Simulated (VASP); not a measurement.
# Sr3Hf (Fm-3m) in VASP: a series of runs, part 2 of 2

VASP 6.6.1. Earlier steps stand in the parts before.

### 3 Relaxation of cell and atoms, PBE

INCAR

```
SYSTEM = Sr3Hf
PREC     = Accurate       ! precision mode
ENCUT    = 600            ! plane-wave cutoff, eV
EDIFF    = 1E-6           ! SCF threshold, eV
ISMEAR   = 0              ! smearing method
SIGMA    = 0.1            ! smearing width, eV
LREAL    = .False.        ! projectors in reciprocal space
LASPH    = .True.         ! aspherical terms in the spheres
NELM     = 60             ! most SCF steps
ALGO     = Fast           ! electronic algorithm
ISIF     = 3              ! what is computed and relaxed
LWAVE    = .False.        ! write WAVECAR
LCHARG   = .False.        ! write CHGCAR
GGA      = PE             ! functional
IBRION   = 2              ! ionic algorithm
NSW      = 100            ! ionic steps
EDIFFG   = -0.01          ! ionic threshold
```

KPOINTS

```
regular mesh
0
Gamma
  10 10 10
  0 0 0
```

POSCAR

```
Sr3Hf
1.0
    0.0000000000      4.3226915207      4.3226915207
    4.3226915207      0.0000000000      4.3226915207
    4.3226915207      4.3226915207      0.0000000000
Sr Hf
3 1
Direct
    0.7500000000      0.7500000000      0.7500000000
    0.5000000000      0.5000000000      0.5000000000
    0.2500000000      0.2500000000      0.2500000000
    0.0000000000      0.0000000000      0.0000000000
```

Potentials or basis: VASP PAW PBE potentials, release 64 (Sr_sv, Hf_pv).

Launch:

```console
$ cat potpaw_PBE.64/Sr_sv/POTCAR potpaw_PBE.64/Hf_pv/POTCAR > POTCAR
$ mpirun -np 1 vasp_std > vasp.out
```

OUTCAR:

```text
SYSTEM = Sr3Hf
   PREC = Accurate
   ENCUT = 600
   EDIFF = 1E-6
   ISMEAR = 0
   LREAL = .False.
   LASPH = .True.
   NELM = 60
   ISIF = 3
   GGA = PE
   IBRION = 2
   NSW = 100
   EDIFFG = -0.01

 ion  position               nearest neighbor table
   1  0.750  0.750  0.750-   2 3.74   2 3.74   2 3.74   4 3.74   4 3.74   4 3.74   4 3.74   2 3.74
                             3 4.32   3 4.32   3 4.32   3 4.32   3 4.32   3 4.32
   2  0.500  0.500  0.500-   3 3.74   3 3.74   3 3.74   1 3.74   1 3.74   1 3.74   3 3.74   1 3.74
                             4 4.32   4 4.32   4 4.32   4 4.32   4 4.32   4 4.32
   3  0.250  0.250  0.250-   4 3.74   4 3.74   4 3.74   2 3.74   2 3.74   2 3.74   4 3.74   2 3.74
                             1 4.32   1 4.32   1 4.32   1 4.32   1 4.32   1 4.32
   4  0.000  0.000  0.000-   1 3.74   1 3.74   1 3.74   3 3.74   3 3.74   3 3.74   3 3.74   1 3.74
                             2 4.32   2 4.32   2 4.32   2 4.32   2 4.32   2 4.32

  LATTYP: Found a face centered cubic cell.
 ALAT       =     8.6453830414

  Lattice vectors:

 A1 = (   0.0000000000,   4.3226915207,   4.3226915207)
 A2 = (   4.3226915207,   0.0000000000,   4.3226915207)
 A3 = (   4.3226915207,   4.3226915207,   0.0000000000)

Analysis of symmetry for initial positions (statically):
=====================================================================
 Subroutine PRICEL returns:
 Original cell was already a primitive cell.

 Routine SETGRP: Setting up the symmetry group for a
 face centered cubic supercell.

 Subroutine GETGRP returns: Found 48 space group operations
 (whereof 48 operations were pure point group operations)
 out of a pool of 48 trial point group operations.

The static configuration has the point symmetry O_h .

Analysis of symmetry for dynamics (positions and initial velocities):
=====================================================================
 Subroutine PRICEL returns:
 Original cell was already a primitive cell.

 Routine SETGRP: Setting up the symmetry group for a
 face centered cubic supercell.

 Subroutine GETGRP returns: Found 48 space group operations
 (whereof 48 operations were pure point group operations)
 out of a pool of 48 trial point group operations.

The dynamic configuration has the point symmetry O_h .

 Subroutine INISYM returns: Found 48 space group operations
 (whereof 48 operations are pure point group operations),
 and found     1 'primitive' translations

----------------------------------------------------------------------------------------

                                     Primitive cell

  volume of cell :     161.5447

  direct lattice vectors                    reciprocal lattice vectors
     0.000000000  4.322691521  4.322691521    -0.115668675  0.115668675  0.115668675
     4.322691521  0.000000000  4.322691521     0.115668675 -0.115668675  0.115668675
     4.322691521  4.322691521  0.000000000     0.115668675  0.115668675 -0.115668675

  length of vectors
     6.113208975  6.113208975  6.113208975     0.200344022  0.200344022  0.200344022

  position of ions in fractional coordinates (direct lattice)
     0.750000000  0.750000000  0.750000000
     0.500000000  0.500000000  0.500000000
     0.250000000  0.250000000  0.250000000
     0.000000000  0.000000000  0.000000000

  ion indices of the primitive-cell ions
[... 36 lines left out ...]
  0.200000  0.000000  0.000000      8.000000
  0.300000  0.000000  0.000000      8.000000
  0.400000  0.000000  0.000000      8.000000
  0.500000  0.000000  0.000000      4.000000
[... 16 lines left out ...]
  0.300000  0.300000  0.000000      6.000000
  0.400000  0.300000  0.000000     24.000000
 [... further k-points ...]
   k-points           NKPTS =     47   k-points in BZ     NKDIM =     47   number of bands    NBANDS=     24
   number of dos      NEDOS =    301   number of ions     NIONS =      4
   total plane-waves  NPLWV = 125000
   dimension x,y,z NGX =    50 NGY =   50 NGZ =   50
   dimension x,y,z NGXF=   100 NGYF=  100 NGZF=  100
   ions per type =               3   1
   NGX,Y,Z   is equivalent  to a cutoff of  13.60, 13.60, 13.60 a.u.
   NGXF,Y,Z  is equivalent  to a cutoff of  27.19, 27.19, 27.19 a.u.
 SYSTEM =  Sr3Hf
   PREC   = accura    normal or accurate (medium, high low for compatibility)
   ISTART =      0    job   : 0-new  1-cont  2-samecut
   ICHARG =      2    charge: 1-file 2-atom 10-const
   ISPIN  =      1    spin polarized calculation?
   LNONCOLLINEAR =      F non collinear calculations
   LSORBIT =      F    spin-orbit coupling
   LASPH  =      T    aspherical Exc in radial PAW
   ENCUT  =  600.0 eV  44.10 Ry    6.64 a.u.  12.21 12.21 12.21*2*pi/ulx,y,z
   NELM   =     60;   NELMIN=  2; NELMDL= -5     # of ELM steps
   EDIFF  = 0.1E-05   stopping-criterion for ELM
   LREAL  =      F    real-space projection
   EDIFFG = -.1E-01   stopping-criterion for IOM
   NSW    =    100    number of steps for IOM
   IBRION =      2    ionic relax: 0-MD 1-quasi-New 2-CG
   NFREE  =      1    steps in history (QN), initial steepest desc. (CG)
   ISIF   =      3    stress and relaxation
   ISYM   =      2    0-nonsym 1-usesym 2-fastsym
   POTIM  = 0.5000    time-step for ionic-motion
   TEBEG  =    0.0;   TEEND  =   0.0 temperature during run
   PSTRESS=    0.0 pullay stress
   NELECT =      40.0000    total number of electrons
   NUPDOWN=      -1.0000    fix difference up-down
   EMIN   =  10.00;   EMAX   =-10.00  energy-range for DOS
   EFERMI =   0.00;   METHOD = LEGACY
   ISMEAR =     0;   SIGMA  =   0.10  broadening in eV -4-tet -1-fermi 0-gaus
   EFERMI_NEDOS =   21; number of points for ismear=-14 and -15
   IALGO  =     68    algorithm
   IMIX   =      4    mixing-type and parameters
     AMIX     =   0.40;   BMIX     =  1.00
     AMIX_MAG =   1.60;   BMIX_MAG =  1.00
  volume/ion in A,a.u.               =      40.39       272.54
  Fermi-wavevector in a.u.,A,eV,Ry     =   1.028010  1.942657 14.378693  1.056804
  Thomas-Fermi vector in A             =   2.161984
   LORBIT       =      0    0 simple, 1 ext, 2 COOP (PROOUT), +10 PAW based schemes
   GGA     = PE    functional components
   LHFCALC =     F    Hartree Fock is set to
   AEXX    =    0.0000 exact exchange contribution
   IVDW    =     0    specifies the selected vdW correction
   LEPSILON=     F    determine dielectric tensor
   LRPA    =     F    only Hartree local field effects (RPA)
 conjugate gradient relaxation of ions
 non-spin polarized calculation
 RMM-DIIS sequential band-by-band and
 Gauss-broadening in eV      SIGMA  =   0.10
  energy-cutoff  :      600.00
  volume of cell :      161.54
 maximum number of plane-waves:      5434
 NGX is ok and might be reduce to    50

 number of electron      40.0000000 magnetization

 Free energy of the ion-electron system (eV)
  ---------------------------------------------------
  ext. energy  EPLUGINS =         0.00000000
  ---------------------------------------------------
  free energy    TOTEN  =       -12.30988065 eV

  energy without entropy =      -12.26634562  energy(sigma->0) =      -12.28811313

 E-fermi :   2.4599     XC(G=0):  -8.4546

 val. band max:        2.4591080108   @ k =  -0.1000   0.1000   0.0000
 cond. band min:       2.4615301505   @ k =   0.5000   0.4000   0.1000
 fundamental gap:      0.0024221397
 Fermi energy:         2.4599204773

 k-point     1 :       0.0000    0.0000    0.0000
  band No.  band energies     occupation
      1     -33.6671      2.00000
      2     -33.3569      2.00000
      3     -33.3486      2.00000
      4     -29.3760      2.00000
      5     -29.3760      2.00000
      6     -29.3760      2.00000
[... 637 lines left out ...]
     23       2.9123      0.00000
     24       2.9172      0.00000

 [... further k-points ...]

------------------------ aborting loop because EDIFF is reached ----------------------------------------

  FORCE on cell =-STRESS in cart. coord.  units (eV):
  Direction    XX          YY          ZZ          XY          YZ          ZX
  --------------------------------------------------------------------------------------
  -------------------------------------------------------------------------------------
  Total       -0.0100497     -0.0100497     -0.0100497      0.0000000     -0.0000000     -0.0000000
  in kB       -0.0996717     -0.0996717     -0.0996717      0.0000000     -0.0000000     -0.0000000
  external PRESSURE =      -0.0996717 kB  Pullay stress =       0.0000000 kB

 VOLUME and BASIS-vectors are now :
 -----------------------------------------------------------------------------
  energy-cutoff  :      600.00
  volume of cell :      161.54
      direct lattice vectors                 reciprocal lattice vectors
     0.000000000  4.322691521  4.322691521    -0.115668675  0.115668675  0.115668675
     4.322691521  0.000000000  4.322691521     0.115668675 -0.115668675  0.115668675
     4.322691521  4.322691521  0.000000000     0.115668675  0.115668675 -0.115668675

 POSITION                                       TOTAL-FORCE (eV/Angst)
 -----------------------------------------------------------------------------------
      6.48404      6.48404      6.48404         0.000000      0.000000      0.000000
      4.32269      4.32269      4.32269        -0.000000     -0.000000      0.000000
      2.16135      2.16135      2.16135         0.000000     -0.000000     -0.000000
      0.00000      0.00000      0.00000        -0.000000     -0.000000      0.000000
 -----------------------------------------------------------------------------------
    total drift:                               -0.000000     -0.000000      0.000000

  FREE ENERGIE OF THE ION-ELECTRON SYSTEM (eV)
  ---------------------------------------------------
  free  energy   TOTEN  =       -12.3098806454 eV

  energy  without entropy=      -12.2663456173  energy(sigma->0) =      -12.28811313

 reached required accuracy - stopping structural energy minimisation
```

Wall time 9.7 min (1 thread of Intel Xeon Platinum 8488C (Sapphire Rapids), shared host); peak memory 0.49 GiB.

Results:

```
Free energy             : -12.3099 eV
Pressure after relaxing : 0.0 GPa
Band gap on the k mesh  : zero (bands 20 and 21 overlap by 0.29 eV)
```

Final structure:
```
Sr Hf
1.0
     0.00000    4.32269    4.32269
     4.32269    0.00000    4.32269
     4.32269    4.32269    0.00000
Sr Hf
3 1
Direct
  0.75000 0.75000 0.75000
  0.50000 0.50000 0.50000
  0.25000 0.25000 0.25000
  0.00000 0.00000 0.00000
```

Levels at points of the mesh, in eV from the Fermi level:
| k point | band 17 | band 18 | band 19 | band 20 | band 21 | band 22 | band 23 | band 24 |
| --- | --- | --- | --- | --- | --- | --- | --- | --- |
| (0.00, 0.00, 0.00) | -0.85 | -0.85 | -0.07 | -0.07 | -0.07 | 0.21 | 0.21 | 0.21 |
| (0.50, 0.00, 0.00) | -2.20 | -0.26 | -0.26 | -0.23 | -0.03 | -0.03 | 0.28 | 0.95 |
| (0.50, 0.50, 0.00) | -1.78 | -1.43 | -1.33 | 0.22 | 0.35 | 0.35 | 0.54 | 0.54 |

Caveat: the relaxation stopped at its first step, so nothing moved; spin-orbit coupling is left out, which moves the levels of the heavy elements.
